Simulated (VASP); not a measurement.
# Cr in VASP: single point with RPBE

Aim: the single point of Cr with RPBE.

Program: VASP 6.6.1. These are calculated values, not measurements. Logs are shortened: lines on timing, memory, paths and dates and some standing lists are left out, and cuts for length are marked.

## Step 1: The cell of the first run

The cell holds a single atom in a box, 1 atom: a = 14.000 Å, b = 14.400 Å, c = 14.800 Å, α = 90.00°, β = 90.00°, γ = 90.00°.

## Step 2: Single point, RPBE, collinear spin, ferromagnetic start

INCAR reads:

```
ALGO     = Normal         # electronic algorithm
EDIFF    = 1E-6           # SCF threshold, eV
ENCUT    = 400            # plane-wave cutoff, eV
GGA      = RP             # functional
GGA_COMPAT= False        
ISIF     = 2              # what is computed and relaxed
ISMEAR   = -1             # smearing method
ISPIN    = 2              # spin polarisation
ISYM     = 0            
LASPH    = True           # aspherical terms in the spheres
LCHARG   = False          # write CHGCAR
LMAXMIX  = 4              # l up to which the mixer works
LORBIT   = 11             # projections on sites
LREAL    = False          # projectors in reciprocal space
LWAVE    = False          # write WAVECAR
MAGMOM   = 4              # initial moments
NBANDS   = 16             # bands
NELM     = 200            # most SCF steps
PREC     = Accurate       # precision mode
SIGMA    = 0.01           # smearing width, eV
```

KPOINTS reads:

```
k-points
0
Gamma
  1 1 1
```

POSCAR reads:

```
Cr
1.0
   14.0000000000      0.0000000000      0.0000000000
    0.0000000000     14.4000000000      0.0000000000
    0.0000000000      0.0000000000     14.8000000000
Cr
1
Direct
    0.5000000000      0.5000000000      0.5000000000
```

Potentials or basis: VASP PAW PBE potentials, release 64 (Cr_pv).

Launch:

```bash
cat potpaw_PBE.64/Cr_pv/POTCAR > POTCAR
mpirun -np 1 vasp_gam > vasp.out
```

OUTCAR:

```text
EDIFF = 1E-6
   ENCUT = 400
   GGA = RP
   ISIF = 2
   ISMEAR = -1
   ISPIN = 2
   ISYM = 0
   LASPH = True
   LORBIT = 11
   LREAL = False
   NELM = 200
   PREC = Accurate

 ion  position               nearest neighbor table
   1  0.500  0.500  0.500-

IMPORTANT INFORMATION: All symmetrisations will be switched off!
NOSYMM: (Re-)initialisation of all symmetry stuff for point group C_1.

----------------------------------------------------------------------------------------

                                     Primitive cell

  volume of cell :    2983.6800

  direct lattice vectors                    reciprocal lattice vectors
    14.000000000  0.000000000  0.000000000     0.071428571  0.000000000  0.000000000
     0.000000000 14.400000000  0.000000000     0.000000000  0.069444444  0.000000000
     0.000000000  0.000000000 14.800000000     0.000000000  0.000000000  0.067567568

  length of vectors
    14.000000000 14.400000000 14.800000000     0.071428571  0.069444444  0.067567568

  position of ions in fractional coordinates (direct lattice)
     0.500000000  0.500000000  0.500000000

  ion indices of the primitive-cell ions
   primitive index   ion index
                 1           1

----------------------------------------------------------------------------------------

 KPOINTS: k-points

Automatic generation of k-mesh.
 Grid dimensions read from file:
 generate k-points for:    1    1    1

 Generating k-lattice:

  Cartesian coordinates                     Fractional coordinates (reciprocal lattice)
     0.071428571  0.000000000  0.000000000     1.000000000  0.000000000  0.000000000
     0.000000000  0.069444444  0.000000000     0.000000000  1.000000000  0.000000000
     0.000000000  0.000000000  0.067567568     0.000000000  0.000000000  1.000000000

  Length of vectors
     0.071428571  0.069444444  0.067567568

  Shift w.r.t. Gamma in fractional coordinates (k-lattice)
     0.000000000  0.000000000  0.000000000

 Subroutine IBZKPT returns following result:
 ===========================================

 Found      1 irreducible k-points:

 Following reciprocal coordinates:
            Coordinates               Weight
  0.000000  0.000000  0.000000      1.000000
   k-points           NKPTS =      1   k-points in BZ     NKDIM =      1   number of bands    NBANDS=     16
   number of dos      NEDOS =    301   number of ions     NIONS =      1
   total plane-waves  NPLWV = 903168
   dimension x,y,z NGX =    96 NGY =   96 NGZ =   98
   dimension x,y,z NGXF=   192 NGYF=  192 NGZF=  196
   ions per type =               1
   NGX,Y,Z   is equivalent  to a cutoff of  11.40, 11.08, 11.01 a.u.
   NGXF,Y,Z  is equivalent  to a cutoff of  22.80, 22.17, 22.02 a.u.
 SYSTEM =  unknown system
   PREC   = accura    normal or accurate (medium, high low for compatibility)
   ISTART =      0    job   : 0-new  1-cont  2-samecut
   ICHARG =      2    charge: 1-file 2-atom 10-const
   ISPIN  =      2    spin polarized calculation?
   LNONCOLLINEAR =      F non collinear calculations
   LSORBIT =      F    spin-orbit coupling
   LASPH  =      T    aspherical Exc in radial PAW
   ENCUT  =  400.0 eV  29.40 Ry    5.42 a.u.  22.83 23.48 24.14*2*pi/ulx,y,z
   NELM   =    200;   NELMIN=  2; NELMDL= -5     # of ELM steps
   EDIFF  = 0.1E-05   stopping-criterion for ELM
   LREAL  =      F    real-space projection
   EDIFFG = 0.1E-04   stopping-criterion for IOM
   NSW    =      0    number of steps for IOM
   IBRION =     -1    ionic relax: 0-MD 1-quasi-New 2-CG
   NFREE  =      0    steps in history (QN), initial steepest desc. (CG)
   ISIF   =      2    stress and relaxation
   ISYM   =      0    0-nonsym 1-usesym 2-fastsym
   POTIM  = 0.5000    time-step for ionic-motion
   TEBEG  =    0.0;   TEEND  =   0.0 temperature during run
   PSTRESS=    0.0 pullay stress
   NELECT =      12.0000    total number of electrons
   NUPDOWN=      -1.0000    fix difference up-down
   EMIN   =  10.00;   EMAX   =-10.00  energy-range for DOS
   EFERMI =   0.00;   METHOD = LEGACY
   ISMEAR =    -1;   SIGMA  =   0.01  broadening in eV -4-tet -1-fermi 0-gaus
   EFERMI_NEDOS =   21; number of points for ismear=-14 and -15
   IALGO  =     38    algorithm
   IMIX   =      4    mixing-type and parameters
     AMIX     =   0.40;   BMIX     =  1.00
     AMIX_MAG =   1.60;   BMIX_MAG =  1.00
  volume/ion in A,a.u.               =    2983.68     20134.87
  Fermi-wavevector in a.u.,A,eV,Ry     =   0.260346  0.491983  0.922205  0.067780
  Thomas-Fermi vector in A             =   1.088001
   LORBIT       =     11    0 simple, 1 ext, 2 COOP (PROOUT), +10 PAW based schemes
   GGA     = RP    functional components
   LHFCALC =     F    Hartree Fock is set to
   AEXX    =    0.0000 exact exchange contribution
   IVDW    =     0    specifies the selected vdW correction
   LEPSILON=     F    determine dielectric tensor
   LRPA    =     F    only Hartree local field effects (RPA)
 spin polarized calculation
  energy-cutoff  :      400.00
  volume of cell :     2983.68
 maximum number of plane-waves:     27122
 NGX is ok and might be reduce to    90

 number of electron      12.0000014 magnetization       6.0000026

 Free energy of the ion-electron system (eV)
  ---------------------------------------------------
  ext. energy  EPLUGINS =         0.00000000
  ---------------------------------------------------
  free energy    TOTEN  =        -5.48900977 eV

  energy without entropy =       -5.48900977  energy(sigma->0) =       -5.48900977

 E-fermi :  -3.3213     XC(G=0):  -0.2830

 val. band max:       -3.5934021383   @ k =   0.0000   0.0000   0.0000
 cond. band min:      -1.4449038989   @ k =   0.0000   0.0000   0.0000
 fundamental gap:      2.1484982394
 Fermi energy:        -3.3213087195

 spin component 1

 k-point     1 :       0.0000    0.0000    0.0000
  band No.  band energies     occupation
      1     -46.1390      1.00000
      2     -46.1390      1.00000
      3     -46.1390      1.00000
      4      -4.3464      1.00000
      5      -3.5934      1.00000
      6      -3.5934      1.00000
[... 8 lines left out ...]
     15       0.4562      0.00000
     16       0.6439      0.00000
 Fermi energy:        -3.3213087195

 spin component 2

 k-point     1 :       0.0000    0.0000    0.0000
  band No.  band energies     occupation
      1     -41.7625      1.00000
      2     -41.7625      1.00000
      3     -41.7625      1.00000
      4      -1.4449      0.00000
      5       0.1392      0.00000
      6       0.4219      0.00000
[... 8 lines left out ...]
     15       0.8075      0.00000
     16       1.0452      0.00000

------------------------ aborting loop because EDIFF is reached ----------------------------------------

  FORCE on cell =-STRESS in cart. coord.  units (eV):
  Direction    XX          YY          ZZ          XY          YZ          ZX
  --------------------------------------------------------------------------------------
  -------------------------------------------------------------------------------------
  Total       -0.1404105     -0.1400559     -0.1408913      0.0000008      0.0000010     -0.0000000
  in kB       -0.0753977     -0.0752073     -0.0756558      0.0000004      0.0000005     -0.0000000
  external PRESSURE =      -0.0754202 kB  Pullay stress =       0.0000000 kB

 VOLUME and BASIS-vectors are now :
 -----------------------------------------------------------------------------
  energy-cutoff  :      400.00
  volume of cell :     2983.68
      direct lattice vectors                 reciprocal lattice vectors
    14.000000000  0.000000000  0.000000000     0.071428571  0.000000000  0.000000000
     0.000000000 14.400000000  0.000000000     0.000000000  0.069444444  0.000000000
     0.000000000  0.000000000 14.800000000     0.000000000  0.000000000  0.067567568

 POSITION                                       TOTAL-FORCE (eV/Angst)
 -----------------------------------------------------------------------------------
      7.00000      7.20000      7.40000        -0.000001     -0.000001      0.000003
 -----------------------------------------------------------------------------------
    total drift:                               -0.000001     -0.000001      0.000003

  FREE ENERGIE OF THE ION-ELECTRON SYSTEM (eV)
  ---------------------------------------------------
  free  energy   TOTEN  =        -5.4890097683 eV

  energy  without entropy=       -5.4890097683  energy(sigma->0) =       -5.48900977

 total charge

# of ion       s       p       d       tot
------------------------------------------
    1        0.253   5.974   4.341  10.567

 magnetization (x)

# of ion       s       p       d       tot
------------------------------------------
    1        0.253   0.005   4.341   4.598
```

Wall time 7.2 min (1 thread of Intel Xeon 8481C, shared host); peak memory 2 GiB.

Results:

- Free energy: -5.4890 eV
- Pressure: 0.0 GPa
- Band gap on the k mesh: 2.15 eV
- Net moment: 6.00 μB per cell
- Site moments: Cr +4.60 μB
- Valence electrons inside the program's atomic spheres: Cr 10.57

Caveat: the PAW data sets were made with another functional, which shifts forces and pressure a little.
